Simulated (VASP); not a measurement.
# AgI (F-43m) in VASP: notebook

The runs below take AgI through elastic constants, with PBEsol.

Everything below comes from runs of VASP 6.6.1. Logs are shortened: lines on timing, memory, paths and dates and some standing lists are left out, and cuts for length are marked.

## (1) The cell of the first run

It takes space group F-43m (No. 216, cubic). Conventional cell: a = 5.968 Å, b = 5.968 Å, c = 5.968 Å, α = 90.00°, β = 90.00°, γ = 90.00°. Within 3.4 Å of Ag (site symmetry -43m) lie 4 I at 2.58 Å. I (site symmetry -43m) has 4 Ag at 2.58 Å within 3.4 Å.

## (2) Elastic constants, PBEsol

INCAR reads:

```
  ALGO = Normal
  EDIFF = 1E-8
  ENCUT = 500
  GGA = PS
  GGA_COMPAT = F
  IBRION = 6
  ISIF = 3
  ISMEAR = 0
  LASPH = T
  LCHARG = F
  LREAL = F
  LWAVE = F
  NBANDS = 16
  NELM = 120
  NFREE = 2
  NSW = 1
  POTIM = 0.015
  PREC = Accurate
  SIGMA = 0.01
```

KPOINTS reads:

```
k-points
0
Gamma
  8 8 8
```

POSCAR reads:

```
AgI
1.0
    0.0000000000      2.9838225103      2.9838225103
    2.9838225103      0.0000000000      2.9838225103
    2.9838225103      2.9838225103      0.0000000000
Ag I
1 1
Direct
    0.0000000000      0.0000000000      0.0000000000
    0.7500000000      0.7500000000      0.7500000000
```

Potentials or basis: VASP PAW PBE potentials, release 64 (Ag, I).

On the command line:

```
$ cat potpaw_PBE.64/Ag/POTCAR potpaw_PBE.64/I/POTCAR > POTCAR
$ mpirun -np 1 vasp_std > vasp.out
```

OUTCAR:

```text
EDIFF = 1E-8
   ENCUT = 500
   GGA = PS
   IBRION = 6
   ISIF = 3
   ISMEAR = 0
   LASPH = T
   LREAL = F
   NELM = 120
   NFREE = 2
   NSW = 1
   POTIM = 0.015
   PREC = Accurate

 ion  position               nearest neighbor table
   1  0.000  0.000  0.000-   2 2.58   2 2.58   2 2.58   2 2.58
   2  0.750  0.750  0.750-   1 2.58   1 2.58   1 2.58   1 2.58

  LATTYP: Found a face centered cubic cell.
 ALAT       =     5.9676450206

  Lattice vectors:

 A1 = (   0.0000000000,   2.9838225103,   2.9838225103)
 A2 = (   2.9838225103,   0.0000000000,   2.9838225103)
 A3 = (   2.9838225103,   2.9838225103,   0.0000000000)

Analysis of symmetry for initial positions (statically):
=====================================================================
 Subroutine PRICEL returns:
 Original cell was already a primitive cell.

 Routine SETGRP: Setting up the symmetry group for a
 face centered cubic supercell.

 Subroutine GETGRP returns: Found 24 space group operations
 (whereof 24 operations were pure point group operations)
 out of a pool of 48 trial point group operations.

The static configuration has the point symmetry T_d .

Analysis of symmetry for dynamics (positions and initial velocities):
=====================================================================
 Subroutine PRICEL returns:
 Original cell was already a primitive cell.

 Routine SETGRP: Setting up the symmetry group for a
 face centered cubic supercell.

 Subroutine GETGRP returns: Found 24 space group operations
 (whereof 24 operations were pure point group operations)
 out of a pool of 48 trial point group operations.

The dynamic configuration has the point symmetry T_d .

 Subroutine INISYM returns: Found 24 space group operations
 (whereof 24 operations are pure point group operations),
 and found     1 'primitive' translations

----------------------------------------------------------------------------------------

[... 339 lines left out ...]

 k-point     1 :       0.0000    0.0000    0.0000
  band No.  band energies     occupation
      1      -8.2719      2.00000
      2       0.1758      2.00000
      3       0.1996      2.00000
      4       0.2241      2.00000
      5       1.7701      2.00000
      6       1.7706      2.00000
[... 433 lines left out ...]
      3       0.4134      2.00000
      4       0.6854      2.00000
      5       1.7126      2.00000
      6       1.8368      2.00000
[... 8 lines left out ...]
     15      16.9447      0.00000
     16      18.0120      0.00000

 [... further k-points ...]
[... 5 lines left out ...]
  --------------------------------------------------------------------------------------
  -------------------------------------------------------------------------------------
  Total        4.9287559      4.9326109      4.9326109      0.0000000     -0.2123796      0.0000000
  in kB      148.6274206    148.7436688    148.7436688      0.0000000     -6.4043394      0.0000000
  external PRESSURE =     148.7049194 kB  Pullay stress =       0.0000000 kB
[... 17 lines left out ...]
  FREE ENERGIE OF THE ION-ELECTRON SYSTEM (eV)
  ---------------------------------------------------
  free  energy   TOTEN  =        -4.9480967119 eV

  energy  without entropy=       -4.9480967119  energy(sigma->0) =       -4.94809671

 INTERNAL STRAIN TENSORS FROM STRAINED CELLS
 ============================================

 INTERNAL STRAIN TENSOR FOR ION    1 for displacements in x,y,z  (eV/Angst):
          X           Y           Z          XY          YZ          ZX
  --------------------------------------------------------------------------------
  x     0.00000     0.00000     0.00000     0.00000   -14.20552     0.00000
  y     0.00000     0.00000     0.00000     0.00000     0.00000   -14.20546
  z     0.00000     0.00000    -0.00000   -14.20556     0.00000    -0.00000

 INTERNAL STRAIN TENSORS FROM DISPLACED ATOMS
 ============================================

 INTERNAL STRAIN TENSOR FOR ION    1 for displacements in x,y,z  (eV/Angst):
          X           Y           Z          XY          YZ          ZX
  --------------------------------------------------------------------------------
  x    -0.00000     0.00000     0.00000     0.00000   -14.19347     0.00000
  y     0.00000     0.00000     0.00000     0.00000     0.00000   -14.19347
  z     0.00000     0.00000    -0.00000   -14.19347     0.00000     0.00000

 INTERNAL STRAIN TENSOR FOR ION    2 for displacements in x,y,z  (eV/Angst):
          X           Y           Z          XY          YZ          ZX
  --------------------------------------------------------------------------------
  x     0.00000     0.00000     0.00000     0.00000    14.16949     0.00000
  y     0.00000     0.00000     0.00000     0.00000     0.00000    14.16949
  z     0.00000     0.00000     0.00000    14.16949     0.00000     0.00000

 Eigenvectors and eigenvalues of the dynamical matrix
 ----------------------------------------------------

   1 f  =    5.414874 THz    34.022659 2PiTHz  180.620766 cm-1    22.394111 meV
             X         Y         Z           dx          dy          dz
      0.000000  0.000000  0.000000     0.000000    0.735151    0.000000
      4.475734  4.475734  4.475734     0.000000   -0.677903    0.000000
[... 21 lines left out ...]
   6 f/i=    0.000513 THz     0.003220 2PiTHz    0.017097 cm-1     0.002120 meV
             X         Y         Z           dx          dy          dz
      0.000000  0.000000  0.000000     0.000000    0.000000   -0.677903
      4.475734  4.475734  4.475734     0.000000    0.000000   -0.735151

--------------------------------------------------------------------------------------------------------

 ELASTIC MODULI CONTR FROM IONIC RELAXATION (kBar)
 Direction    XX          YY          ZZ          XY          YZ          ZX
 --------------------------------------------------------------------------------
 XX          -0.0000     -0.0000      0.0000      0.0000     -0.0000      0.0000
 YY          -0.0000     -0.0000     -0.0000     -0.0000     -0.0000     -0.0000
 ZZ           0.0000      0.0000     -0.0000     -0.0000      0.0000      0.0000
 XY           0.0000      0.0000     -0.0000   -866.9635      0.0000      0.0000
 YZ          -0.0000     -0.0000      0.0000      0.0000   -866.9635      0.0000
 ZX           0.0000     -0.0000      0.0000      0.0000      0.0000   -866.9635
 --------------------------------------------------------------------------------

 TOTAL ELASTIC MODULI (kBar)
 Direction    XX          YY          ZZ          XY          YZ          ZX
 --------------------------------------------------------------------------------
 XX         803.6483    927.6226    927.6226      0.0000     -0.0000     -0.0000
 YY         927.6226    803.6483    927.6226     -0.0000     -0.0000     -0.0000
 ZZ         927.6226    927.6226    803.6483     -0.0000     -0.0000      0.0000
 XY           0.0000     -0.0000     -0.0000   -121.9040      0.0000      0.0000
 YZ          -0.0000     -0.0000     -0.0000      0.0000   -121.9040      0.0000
 ZX          -0.0000     -0.0000      0.0000      0.0000      0.0000   -121.9040
 --------------------------------------------------------------------------------
```

stdout:

```text
POSCAR found type information on POSCAR AgI
 POSCAR found :  2 types and       2 ions
 scaLAPACK will be used
 -----------------------------------------------------------------------------
|                                                                             |
|                                                                             |
|     You enforced a specific xc type in the INCAR file but a different       |
|     I HOPE YOU KNOW WHAT YOU ARE DOING!                                     |
[... 32 lines left out ...]
 Finite differences progress:
 bond charge predicted
 Finite differences progress:
 bond charge predicted
 Finite differences progress:
 bond charge predicted
 Finite differences progress:
 bond charge predicted
 Finite differences progress:
 bond charge predicted
 Finite differences progress:
 bond charge predicted
 Finite differences progress:
```

Run time: 11 min. Hardware: 1 thread of Intel Xeon Platinum 8488C (Sapphire Rapids), shared host; peak memory 0.33 GiB.

Results:

- Elastic constants C11, C12, C44: 95, 108, -12 GPa
- Voigt bulk modulus: 103 GPa
- Highest phonon frequency at Γ, LO-TO splitting left out: 181 cm⁻¹

Phonon frequencies in cm⁻¹ (negative: imaginary):
| q point | frequencies |
| --- | --- |
| (0.000, 0.000, 0.000) | 0 0 0 181 181 181 |

Elastic tensor in Voigt notation (GPa, in the Cartesian axes of the cell as first typed):
```
 95 108 108   0   0   0
108  95 108   0   0   0
108 108  95   0   0   0
  0   0   0 -12   0   0
  0   0   0   0 -12   0
  0   0   0   0   0 -12
```

Clamped-ion elastic tensor (GPa):
```
 95 108 108   0   0   0
108  95 108   0   0   0
108 108  95   0   0   0
  0   0   0  75   0   0
  0   0   0   0  75   0
  0   0   0   0   0  75
```

On the elastic constants: the cell is under a pressure of 14.9 GPa, the mean of the first three numbers on OUTCAR's first "in kB" line. That line isn't among those quoted here. VASP's IBRION = 6 tables leave the pressure out of the nine constants of the upper-left block (C11, C12, …, C33). This is a convention, and it matters only for a stressed cell: the moduli and the test of stability need the slopes of stress against strain, which include it. So 14.9 GPa was added to those nine, and the others, such as C44, are unchanged. That makes C11 95 GPa in place of 80, and the Voigt bulk modulus 103 GPa in place of 89. The table in the OUTCAR excerpt is as VASP printed it.

Caveat: the cell is under stress, which shifts elastic constants; the elastic tensor has a negative eigenvalue, so either the cell is unstable as it stands or the mesh is too thin; the PAW data sets were made with another functional, which shifts forces and pressure a little; spin-orbit coupling is left out, which moves the levels of the heavy elements.

(Continued in part 2 of 2.)
